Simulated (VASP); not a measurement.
# ZnGe4 (P-3m1) in VASP: further runs

Runs on ZnGe4. Level: PBE. Tasks: single point.

Everything below comes from runs of VASP 6.6.1. Logs are shortened: lines on timing, memory, paths and dates and some standing lists are left out, and cuts for length are marked.

**1. The cell of the first run**

The structure is trigonal, space group P-3m1 (No. 164). Conventional cell: a = 3.416 Å, b = 3.416 Å, c = 9.490 Å, α = 90.00°, β = 90.00°, γ = 120.00°. Zn (site symmetry -3m) has 6 Ge at 2.70 Å and 6 Zn at 3.42 Å within 3.6 Å. Within 3.6 Å of Ge (site symmetry 3m) lie 3 Zn at 2.70 Å and 9 Ge at 2.75 to 3.42 Å. Within 3.6 Å of Ge (site symmetry 3m) lie 12 Ge at 2.75 to 3.42 Å.

The cell was generated, and may not be a known phase.

**2. Single point, PBE**

INCAR

```
SYSTEM = ZnGe4
ALGO     = Normal         ! electronic algorithm
EDIFF    = 1E-6           ! SCF threshold, eV
ENCUT    = 500            ! plane-wave cutoff, eV
GGA      = PE             ! functional
GGA_COMPAT= .FALSE.      
ISIF     = 2              ! what is computed and relaxed
ISMEAR   = 0              ! smearing method
LASPH    = .TRUE.         ! aspherical terms in the spheres
LCHARG   = .FALSE.        ! write CHGCAR
LREAL    = .FALSE.        ! projectors in reciprocal space
LWAVE    = .FALSE.        ! write WAVECAR
NBANDS   = 42             ! bands
NELM     = 120            ! most SCF steps
PREC     = Accurate       ! precision mode
SIGMA    = 0.2            ! smearing width, eV
```

KPOINTS

```
k-points
0
G
  6 6 2
  0 0 0
```

POSCAR

```
ZnGe4
1.0
    3.4160249003      0.0000000000      0.0000000000
   -1.7080124501      2.9583643436      0.0000000000
    0.0000000000      0.0000000000      9.4900304644
Zn Ge
1 4
Direct
    0.0000000000      0.0000000000      0.0000000000
    0.3333333333      0.6666666667      0.8061233430
    0.3333333333      0.6666666667      0.3953307439
    0.6666666667      0.3333333333      0.1938766570
    0.6666666667      0.3333333333      0.6046692561
```

Potentials or basis: VASP PAW PBE potentials, release 64 (Zn, Ge_d).

On the command line:

```sh
> cat potpaw_PBE.64/Zn/POTCAR potpaw_PBE.64/Ge_d/POTCAR > POTCAR
> mpirun -np 1 vasp_std > vasp.out
```

OUTCAR:

```text
SYSTEM = ZnGe4
   EDIFF = 1E-6
   ENCUT = 500
   GGA = PE
   ISIF = 2
   ISMEAR = 0
   LASPH = .TRUE.
   LREAL = .FALSE.
   NELM = 120
   PREC = Accurate

 ion  position               nearest neighbor table
   1  0.000  0.000  0.000-   2 2.70   4 2.70   2 2.70   4 2.70   4 2.70   2 2.70
   2  0.333  0.667  0.806-   1 2.70   1 2.70   1 2.70   5 2.75   5 2.75   5 2.75
   3  0.333  0.667  0.395-   4 2.75   4 2.75   4 2.75   5 2.80   5 2.80   5 2.80
   4  0.667  0.333  0.194-   1 2.70   1 2.70   1 2.70   3 2.75   3 2.75   3 2.75
   5  0.667  0.333  0.605-   2 2.75   2 2.75   2 2.75   3 2.80   3 2.80   3 2.80

  LATTYP: Found a hexagonal cell.
 ALAT       =     3.4160249003
 C/A-ratio  =     2.7780917123

  Lattice vectors:

 A1 = (   3.4160249003,   0.0000000000,   0.0000000000)
 A2 = (  -1.7080124501,   2.9583643436,   0.0000000000)
 A3 = (   0.0000000000,   0.0000000000,   9.4900304644)

Analysis of symmetry for initial positions (statically):
=====================================================================
 Subroutine PRICEL returns:
 Original cell was already a primitive cell.

 Routine SETGRP: Setting up the symmetry group for a
 hexagonal supercell.

 Subroutine GETGRP returns: Found 12 space group operations
 (whereof 12 operations were pure point group operations)
 out of a pool of 24 trial point group operations.

The static configuration has the point symmetry D_3d.

Analysis of symmetry for dynamics (positions and initial velocities):
=====================================================================
 Subroutine PRICEL returns:
 Original cell was already a primitive cell.

 Routine SETGRP: Setting up the symmetry group for a
 hexagonal supercell.

 Subroutine GETGRP returns: Found 12 space group operations
 (whereof 12 operations were pure point group operations)
 out of a pool of 24 trial point group operations.

The dynamic configuration has the point symmetry D_3d.

 Subroutine INISYM returns: Found 12 space group operations
 (whereof 12 operations are pure point group operations),
 and found     1 'primitive' translations

[... 83 lines left out ...]
   ISPIN  =      1    spin polarized calculation?
   LNONCOLLINEAR =      F non collinear calculations
   LSORBIT =      F    spin-orbit coupling
   LASPH  =      T    aspherical Exc in radial PAW
   ENCUT  =  500.0 eV  36.75 Ry    6.06 a.u.   6.23  6.23 17.30*2*pi/ulx,y,z
   NELM   =    120;   NELMIN=  2; NELMDL= -5     # of ELM steps
   EDIFF  = 0.1E-05   stopping-criterion for ELM
   LREAL  =      F    real-space projection
   EDIFFG = 0.1E-04   stopping-criterion for IOM
   NSW    =      0    number of steps for IOM
   IBRION =     -1    ionic relax: 0-MD 1-quasi-New 2-CG
   NFREE  =      0    steps in history (QN), initial steepest desc. (CG)
   ISIF   =      2    stress and relaxation
   ISYM   =      2    0-nonsym 1-usesym 2-fastsym
   POTIM  = 0.5000    time-step for ionic-motion
   TEBEG  =    0.0;   TEEND  =   0.0 temperature during run
   PSTRESS=    0.0 pullay stress
   NELECT =      68.0000    total number of electrons
   NUPDOWN=      -1.0000    fix difference up-down
   EMIN   =  10.00;   EMAX   =-10.00  energy-range for DOS
   EFERMI =   0.00;   METHOD = LEGACY
   ISMEAR =     0;   SIGMA  =   0.20  broadening in eV -4-tet -1-fermi 0-gaus
   EFERMI_NEDOS =   21; number of points for ismear=-14 and -15
   IALGO  =     38    algorithm
   IMIX   =      4    mixing-type and parameters
     AMIX     =   0.40;   BMIX     =  1.00
     AMIX_MAG =   1.60;   BMIX_MAG =  1.00
  volume/ion in A,a.u.               =      19.18       129.44
  Fermi-wavevector in a.u.,A,eV,Ry     =   1.459815  2.758650 28.994814  2.131059
  Thomas-Fermi vector in A             =   2.576337
   LORBIT       =      0    0 simple, 1 ext, 2 COOP (PROOUT), +10 PAW based schemes
   GGA     = PE    functional components
   LHFCALC =     F    Hartree Fock is set to
   AEXX    =    0.0000 exact exchange contribution
   IVDW    =     0    specifies the selected vdW correction
   LEPSILON=     F    determine dielectric tensor
   LRPA    =     F    only Hartree local field effects (RPA)
 non-spin polarized calculation
 Gauss-broadening in eV      SIGMA  =   0.20
  energy-cutoff  :      500.00
  volume of cell :       95.90
 maximum number of plane-waves:      2483
 NGX is ok and might be reduce to    28
   NGX = 13   NGY = 13   NGZ = 35

 number of electron      68.0000020 magnetization

 Free energy of the ion-electron system (eV)
  ---------------------------------------------------
  ext. energy  EPLUGINS =         0.00000000
  ---------------------------------------------------
  free energy    TOTEN  =       -17.84078171 eV

  energy without entropy =      -17.81801705  energy(sigma->0) =      -17.82939938

 E-fermi :   5.5034     XC(G=0): -10.9950

 val. band max:        5.4331210423   @ k =   0.5000  -0.0000   0.5000
 cond. band min:       5.5873497899   @ k =   0.5000  -0.0000   0.0000
 fundamental gap:      0.1542287475
 Fermi energy:         5.5034341204

 k-point     1 :       0.0000    0.0000    0.0000
  band No.  band energies     occupation
      1     -19.2461      2.00000
      2     -19.2461      2.00000
      3     -19.2424      2.00000
      4     -19.2424      2.00000
      5     -19.2108      2.00000
      6     -19.2108      2.00000
[... 619 lines left out ...]
     41       9.8753      0.00000
     42      11.0541      0.00000

------------------------ aborting loop because EDIFF is reached ----------------------------------------

  FORCE on cell =-STRESS in cart. coord.  units (eV):
  Direction    XX          YY          ZZ          XY          YZ          ZX
  --------------------------------------------------------------------------------------
  -------------------------------------------------------------------------------------
  Total        0.1505286      0.1505286      0.2232864      0.0000000      0.0000000     -0.0000000
  in kB        2.5147177      2.5147177      3.7302041      0.0000000      0.0000000     -0.0000000
  external PRESSURE =       2.9198798 kB  Pullay stress =       0.0000000 kB

 VOLUME and BASIS-vectors are now :
 -----------------------------------------------------------------------------
  energy-cutoff  :      500.00
  volume of cell :       95.90
      direct lattice vectors                 reciprocal lattice vectors
     3.416024900  0.000000000  0.000000000     0.292737913  0.169012313  0.000000000
    -1.708012450  2.958364344  0.000000000     0.000000000  0.338024626  0.000000000
     0.000000000  0.000000000  9.490030464     0.000000000  0.000000000  0.105373740

 POSITION                                       TOTAL-FORCE (eV/Angst)
 -----------------------------------------------------------------------------------
      0.00000      0.00000      0.00000        -0.000000      0.000000     -0.000000
     -0.00000      1.97224      7.65014         0.000000     -0.000000      0.064791
     -0.00000      1.97224      3.75170        -0.000000      0.000000     -0.017296
      1.70801      0.98612      1.83990        -0.000000      0.000000     -0.064791
      1.70801      0.98612      5.73833         0.000000     -0.000000      0.017296
 -----------------------------------------------------------------------------------
    total drift:                                0.000000     -0.000000     -0.000000

  FREE ENERGIE OF THE ION-ELECTRON SYSTEM (eV)
  ---------------------------------------------------
  free  energy   TOTEN  =       -17.8407817065 eV

  energy  without entropy=      -17.8180170491  energy(sigma->0) =      -17.82939938
```

stdout:

```text
POSCAR found type information on POSCAR ZnGe
 POSCAR found :  2 types and       5 ions
 scaLAPACK will be used
 LDA part: xc-table for (Slater+PW92), standard interpolation
 POSCAR, INCAR and KPOINTS ok, starting setup
 FFT: planning ... GRIDC
 FFT: planning ... GRID_SOFT
 FFT: planning ... GRID
 WAVECAR not read
 entering main loop
```

It took 60 s on 1 thread of Intel Xeon 8481C, shared host; peak memory 0.24 GiB.

Results:

```
Free energy            : -17.8408 eV
Pressure               : 0.3 GPa
Largest force          : 0.065 eV/Å
Band gap on the k mesh : zero (bands 34 and 35 overlap by 5.58 eV)
```

Forces on the atoms (eV/Å):
```
Zn   0.000  0.000  0.000
Ge   0.000  0.000  0.065
Ge   0.000  0.000 -0.017
Ge   0.000  0.000 -0.065
Ge   0.000  0.000  0.017
```

Stress tensor (GPa, compression positive):
```
0.25 0.00 0.00
0.00 0.25 0.00
0.00 0.00 0.37
```

**3. Single point, PBE**

INCAR

```
PREC = Accurate ; ENCUT = 500
EDIFF = 1E-6 ; ISMEAR = 0
SIGMA = 0.1 ; LREAL = False
LASPH = True ; NELM = 120
ALGO = Normal ; ISIF = 2
LWAVE = False ; LCHARG = False
GGA = PE ; NBANDS = 42
GGA_COMPAT = False
```

KPOINTS

```
regular mesh
0
Gamma
  6 6 2
```

POSCAR is that of step 2.

Potentials or basis: VASP PAW PBE potentials, release 64 (Zn, Ge_d).

On the command line:

```sh
> cat potpaw_PBE.64/Zn/POTCAR potpaw_PBE.64/Ge_d/POTCAR > POTCAR
> mpirun -np 1 vasp_std > vasp.out
```

Wall time 85 s (1 thread of Intel Xeon 8481C, shared host); peak memory 0.23 GiB.

The run converged. Its results:

- Free energy: -17.8341 eV
- Pressure: 0.2 GPa
- Largest force: 0.082 eV/Å
- Band gap on the k mesh: zero (bands 34 and 35 overlap by 5.58 eV)

Forces on the atoms (eV/Å):
```
Zn   0.000  0.000  0.000
Ge   0.000  0.000  0.082
Ge   0.000  0.000 -0.001
Ge   0.000  0.000 -0.082
Ge   0.000  0.000  0.001
```

Stress tensor (GPa, compression positive):
```
0.09 0.00 0.00
0.00 0.09 0.00
0.00 0.00 0.40
```

Levels at points of the mesh, in eV from the Fermi level:
| k point | band 32 | band 33 | band 34 | band 35 | band 36 | band 37 |
| --- | --- | --- | --- | --- | --- | --- |
| (0.00, 0.00, 0.00) | 2.59 | 2.59 | 2.69 | 3.48 | 3.48 | 4.87 |
| (0.50, 0.00, 0.00) | -1.97 | -1.58 | -0.49 | -0.27 | 0.08 | 1.23 |
| (0.00, 0.00, 0.50) | 2.58 | 2.58 | 3.55 | 3.55 | 4.59 | 4.59 |
| (0.50, 0.00, 0.50) | -3.32 | -2.81 | -0.08 | 0.60 | 1.17 | 1.23 |

The gap in the log of VASP goes by the Fermi energy; the results here count the filled bands.